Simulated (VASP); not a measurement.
# Re (Im-3m) in VASP: notebook, part 3 of 3

VASP 6.6.1. Earlier steps stand in the parts before.

## (5) Relaxation of cell and atoms, LDA

This run uses another cell than the first one, of 14.70 Å³/atom.

INCAR

```
SYSTEM = Re
  PREC = Accurate
  ENCUT = 600
  EDIFF = 1E-7
  ISMEAR = 0
  SIGMA = 0.1
  LREAL = .FALSE.
  LASPH = .TRUE.
  NELM = 120
  ALGO = Normal
  ISIF = 3
  LWAVE = .FALSE.
  LCHARG = .FALSE.
  IBRION = 2
  NSW = 100
  EDIFFG = -0.002
  GGA_COMPAT = .FALSE.
  NELMIN = 4
```

KPOINTS

```
regular mesh
0
G
  14 14 14
  0 0 0
```

POSCAR

```
Re
1.0
   -1.5431889841      1.5431889841      1.5431889841
    1.5431889841     -1.5431889841      1.5431889841
    1.5431889841      1.5431889841     -1.5431889841
Re
1
Direct
    0.0000000000      0.0000000000      0.0000000000
```

Potentials or basis: VASP PAW LDA potentials, release 64 (Re).

The run is started by

```sh
cat potpaw_LDA.64/Re/POTCAR > POTCAR
mpirun -np 1 vasp_std > vasp.out
```

OUTCAR:

```text
SYSTEM = Re
   PREC = Accurate
   ENCUT = 600
   EDIFF = 1E-7
   ISMEAR = 0
   LREAL = .FALSE.
   LASPH = .TRUE.
   NELM = 120
   ISIF = 3
   IBRION = 2
   NSW = 100
   EDIFFG = -0.002
   NELMIN = 4

 ion  position               nearest neighbor table
   1  0.000  0.000  0.000-

  LATTYP: Found a body centered cubic cell.
 ALAT       =     3.0863779682

  Lattice vectors:

 A1 = (  -1.5431889841,   1.5431889841,   1.5431889841)
 A2 = (   1.5431889841,  -1.5431889841,   1.5431889841)
 A3 = (   1.5431889841,   1.5431889841,  -1.5431889841)

Analysis of symmetry for initial positions (statically):
=====================================================================
 Subroutine PRICEL returns:
 Original cell was already a primitive cell.

 Routine SETGRP: Setting up the symmetry group for a
 body centered cubic supercell.

 Subroutine GETGRP returns: Found 48 space group operations
 (whereof 48 operations were pure point group operations)
 out of a pool of 48 trial point group operations.

The static configuration has the point symmetry O_h .

Analysis of symmetry for dynamics (positions and initial velocities):
=====================================================================
 Subroutine PRICEL returns:
 Original cell was already a primitive cell.

 Routine SETGRP: Setting up the symmetry group for a
 body centered cubic supercell.

 Subroutine GETGRP returns: Found 48 space group operations
 (whereof 48 operations were pure point group operations)
 out of a pool of 48 trial point group operations.

The dynamic configuration has the point symmetry O_h .

 Subroutine INISYM returns: Found 48 space group operations
 (whereof 48 operations are pure point group operations),
 and found     1 'primitive' translations

----------------------------------------------------------------------------------------

                                     Primitive cell

  volume of cell :      14.7000

  direct lattice vectors                    reciprocal lattice vectors
    -1.543188984  1.543188984  1.543188984     0.000000000  0.324004386  0.324004386
     1.543188984 -1.543188984  1.543188984     0.324004386  0.000000000  0.324004386
     1.543188984  1.543188984 -1.543188984     0.324004386  0.324004386  0.000000000

  length of vectors
     2.672881726  2.672881726  2.672881726     0.458211398  0.458211398  0.458211398

  position of ions in fractional coordinates (direct lattice)
     0.000000000  0.000000000  0.000000000

  ion indices of the primitive-cell ions
   primitive index   ion index
                 1           1

----------------------------------------------------------------------------------------

 KPOINTS: regular mesh

Automatic generation of k-mesh.
 Grid dimensions read from file:
 generate k-points for:   14   14   14

 Generating k-lattice:

  Cartesian coordinates                     Fractional coordinates (reciprocal lattice)
[... 43 lines left out ...]
   number of dos      NEDOS =    301   number of ions     NIONS =      1
   total plane-waves  NPLWV =  13824
   dimension x,y,z NGX =    24 NGY =   24 NGZ =   24
   dimension x,y,z NGXF=    48 NGYF=   48 NGZF=   48
   ions per type =               1
   NGX,Y,Z   is equivalent  to a cutoff of  14.93, 14.93, 14.93 a.u.
   NGXF,Y,Z  is equivalent  to a cutoff of  29.85, 29.85, 29.85 a.u.
 SYSTEM =  Re
   PREC   = accura    normal or accurate (medium, high low for compatibility)
   ISTART =      0    job   : 0-new  1-cont  2-samecut
   ICHARG =      2    charge: 1-file 2-atom 10-const
   ISPIN  =      1    spin polarized calculation?
   LNONCOLLINEAR =      F non collinear calculations
   LSORBIT =      F    spin-orbit coupling
   LASPH  =      T    aspherical Exc in radial PAW
   ENCUT  =  600.0 eV  44.10 Ry    6.64 a.u.   5.34  5.34  5.34*2*pi/ulx,y,z
   NELM   =    120;   NELMIN=  4; NELMDL= -5     # of ELM steps
   EDIFF  = 0.1E-06   stopping-criterion for ELM
   LREAL  =      F    real-space projection
   EDIFFG = -.2E-02   stopping-criterion for IOM
   NSW    =    100    number of steps for IOM
   IBRION =      2    ionic relax: 0-MD 1-quasi-New 2-CG
   NFREE  =      1    steps in history (QN), initial steepest desc. (CG)
   ISIF   =      3    stress and relaxation
   ISYM   =      2    0-nonsym 1-usesym 2-fastsym
   POTIM  = 0.5000    time-step for ionic-motion
   TEBEG  =    0.0;   TEEND  =   0.0 temperature during run
   PSTRESS=    0.0 pullay stress
   NELECT =       7.0000    total number of electrons
   NUPDOWN=      -1.0000    fix difference up-down
   EMIN   =  10.00;   EMAX   =-10.00  energy-range for DOS
   EFERMI =   0.00;   METHOD = LEGACY
   ISMEAR =     0;   SIGMA  =   0.10  broadening in eV -4-tet -1-fermi 0-gaus
   EFERMI_NEDOS =   21; number of points for ismear=-14 and -15
   IALGO  =     38    algorithm
   IMIX   =      4    mixing-type and parameters
     AMIX     =   0.40;   BMIX     =  1.00
     AMIX_MAG =   1.60;   BMIX_MAG =  1.00
  volume/ion in A,a.u.               =      14.70        99.20
  Fermi-wavevector in a.u.,A,eV,Ry     =   1.278405  2.415835 22.236258  1.634319
  Thomas-Fermi vector in A             =   2.410949
   LORBIT       =      0    0 simple, 1 ext, 2 COOP (PROOUT), +10 PAW based schemes
   GGA     = CA    functional components
   LHFCALC =     F    Hartree Fock is set to
   AEXX    =    0.0000 exact exchange contribution
   IVDW    =     0    specifies the selected vdW correction
   LEPSILON=     F    determine dielectric tensor
   LRPA    =     F    only Hartree local field effects (RPA)
 conjugate gradient relaxation of ions
 non-spin polarized calculation
 Gauss-broadening in eV      SIGMA  =   0.10
  energy-cutoff  :      600.00
  volume of cell :       14.70
 maximum number of plane-waves:       498
 NGX is ok and might be reduce to    24

--------------------------------------- Ionic step        1  -------------------------------------------

 number of electron       7.0000000 magnetization

 Free energy of the ion-electron system (eV)
  ---------------------------------------------------
  ext. energy  EPLUGINS =         0.00000000
  ---------------------------------------------------
  free energy    TOTEN  =       -13.43232247 eV

  energy without entropy =      -13.42733335  energy(sigma->0) =      -13.42982791

------------------------ aborting loop because EDIFF is reached ----------------------------------------

  FORCE on cell =-STRESS in cart. coord.  units (eV):
  Direction    XX          YY          ZZ          XY          YZ          ZX
  --------------------------------------------------------------------------------------
  -------------------------------------------------------------------------------------
  Total       -0.4726870     -0.4726870     -0.4726870     -0.0000000     -0.0000000      0.0000000
  in kB      -51.5189424    -51.5189424    -51.5189424     -0.0000000     -0.0000000      0.0000000
  external PRESSURE =     -51.5189424 kB  Pullay stress =       0.0000000 kB
[... 92 lines left out ...]
--------------------------------------- Ionic step        4  -------------------------------------------

 number of electron       7.0000001 magnetization

 Free energy of the ion-electron system (eV)
  ---------------------------------------------------
  ext. energy  EPLUGINS =         0.00000000
  ---------------------------------------------------
  free energy    TOTEN  =       -13.43545739 eV

  energy without entropy =      -13.43060284  energy(sigma->0) =      -13.43303012

 E-fermi :   8.9639     XC(G=0): -13.9222

 val. band max:        8.9153764337   @ k =  -0.3571   0.4286   0.0714
 cond. band min:       8.9707956268   @ k =  -0.4286  -0.4286   0.1429
 fundamental gap:      0.0554191931
 Fermi energy:         8.9638743218

 k-point     1 :       0.0000    0.0000    0.0000
  band No.  band energies     occupation
      1      -1.8557      2.00000
      2       6.1752      2.00000
      3       6.1752      2.00000
      4       6.1752      2.00000
      5       9.7027      0.00000
      6       9.7027      0.00000
      7      24.5971      0.00000
[... 221 lines left out ...]
 k-point    24 :       0.3571    0.2857    0.0000
  band No.  band energies     occupation
      1       3.1081      2.00000
      2       4.6440      2.00000
      3       5.4583      2.00000
      4       9.9738      0.00000
      5      10.5671      0.00000
      6      16.9107      0.00000
      7      18.4113      0.00000

 [... further k-points ...]

------------------------ aborting loop because EDIFF is reached ----------------------------------------

  FORCE on cell =-STRESS in cart. coord.  units (eV):
  Direction    XX          YY          ZZ          XY          YZ          ZX
  --------------------------------------------------------------------------------------
  -------------------------------------------------------------------------------------
  Total       -0.0019904     -0.0019904     -0.0019904     -0.0000000      0.0000000     -0.0000000
  in kB       -0.2198090     -0.2198090     -0.2198090     -0.0000000      0.0000000     -0.0000000
  external PRESSURE =      -0.2198090 kB  Pullay stress =       0.0000000 kB
[... 16 lines left out ...]
  FREE ENERGIE OF THE ION-ELECTRON SYSTEM (eV)
  ---------------------------------------------------
  free  energy   TOTEN  =       -13.4354573898 eV

  energy  without entropy=      -13.4306028437  energy(sigma->0) =      -13.43303012

 reached required accuracy - stopping structural energy minimisation
```

Run time: 20 s. Hardware: 1 thread of Intel Xeon 8481C, shared host; peak memory 0.15 GiB.

Results:

- Free energy: -13.4355 eV
- Relaxed volume: 14.51 Å³/atom
- Relaxed cell: a = 2.661 Å, b = 2.661 Å, c = 2.661 Å, α = 109.47°, β = 109.47°, γ = 109.47°
- Space group after relaxing (to 0.1 Å): Im-3m (No. 229)
- Energy gained by relaxing: 3.1 meV/atom
- Ionic steps: 4
- Pressure after relaxing: 0.0 GPa
- Band gap on the k mesh: zero (an odd number of electrons rules out a gap without spin polarisation)

The path:
```tsv
step	energy change (eV)	largest force (eV/Å)	pressure (GPa)	volume (Å³)
1	0.0000	0.0000	-5.15	14.70
2	0.0567	0.0000	25.54	13.72
3	-0.0031	0.0000	-0.13	14.51
4	-0.0031	0.0000	-0.02	14.51
```

Final structure:
```xyz
1
Lattice="-1.5364 1.5364 1.5364 1.5364 -1.5364 1.5364 1.5364 1.5364 -1.5364" Properties=species:S:1:pos:R:3 pbc="T T T"
Re    3.0729    0.0000    0.0000
```

Levels at points of the mesh, in eV from the Fermi level:
```tsv
k point	band 1	band 2	band 3	band 4	band 5	band 6	band 7
(0.00, 0.00, 0.00)	-10.82	-2.79	-2.79	-2.79	0.74	0.74	15.63
(0.50, 0.00, 0.00)	-7.65	-5.10	0.13	0.64	1.54	4.64	10.33
(0.50, 0.50, 0.50)	-7.31	-7.31	3.66	3.66	3.66	8.18	8.18
```

Caveat: spin-orbit coupling is left out, which moves the levels of the heavy elements.

## (6) The runs side by side

```csv
task,cell,k mesh,smearing,gap on the mesh (eV),pressure (GPa),relaxed volume (Å³/atom)
relaxation of cell and atoms,"relaxed from a = 2.658 Å, angles 109.5°, 1 atom",16 × 16 × 16,fermi-dirac 0.15 eV,none,0.0,14.54
single point,"a = 2.673 Å, angles 109.5°, 1 atom",8 × 8 × 8,gaussian 0.1 eV,none,-5.2,-
single point,"a = 2.658 Å, angles 109.5°, 1 atom",14 × 14 × 14,gaussian 0.1 eV,none,1.5,-
relaxation of cell and atoms,"relaxed from a = 2.673 Å, angles 109.5°, 1 atom",14 × 14 × 14,gaussian 0.1 eV,none,0.0,14.51
```

Alike in all rows: level LDA; potentials or basis VASP PAW LDA potentials, release 64 (Re); no spin polarisation; cutoff (eV) 600.

Caveats: spin-orbit coupling is left out, which moves the levels of the heavy elements; the cell stands under tension (at least some runs).

Absolute energies hang on the potentials; compare differences alone.

The gap in the log of VASP goes by the Fermi energy; the results here count the filled bands.